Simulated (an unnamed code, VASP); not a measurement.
## Re: VASP beside the unnamed code

```
Re
1.0
     2.77586    0.00000    0.00000
     0.00000    4.48188    0.00000
     0.00000    0.00000   21.60930
Re
6
Direct
  0.75000 0.75000 0.37589
  0.25000 0.25000 0.40728
  0.25000 0.75000 0.48146
  0.75000 0.25000 0.51854
  0.75000 0.75000 0.59272
  0.25000 0.25000 0.62411
```

Alike in both runs: task single point; functional PBE; k mesh 15 × 9 × 1; occupations fermi-dirac, width 0.08 eV; no spin polarisation.

```csv
,VASP,unnamed code
version,VASP 6.6.1,unnamed code
potentials or method,"VASP PAW PBE potentials, release 64 (Re)","PAW with the unnamed code's default frozen-core files, scalar-relativistic"
plane-wave cutoff (eV),520,420
valence electrons in the cell,42,90
```

```tsv
	VASP	unnamed code	unnamed code less VASP
rms of the force components (eV/Å)	0.020	0.003	-0.0168
```

Atom by atom the forces differ by 0.021 eV/Å (rms over components). VASP's potentials hold 42 valence electrons a cell and the unnamed code's 90, so a difference there can come from the potentials and not from the codes. The unnamed code's warnings: slab cell height set.

Spin-orbit coupling is off throughout.

Time and hardware:

|  | VASP | unnamed code |
| --- | --- | --- |
| wall time | not given | 33 s |
| run on | 1 core | 2 threads |
| processor | AMD EPYC 9R45 (Zen 5) | Arm Neoverse V2 |
| launch command | `mpirun -np 1 vasp_std > vasp.out` | `dft run input.yaml --threads 2 --pin off --max-ram 4096MiB --backend cpu --events-out ev --progress --plain --runs-dir out` |

Each time is that of a single run on a shared host, so it is rough. A time includes anything else that the run computed. The unnamed code was a development build. These times show the scale of the cost.
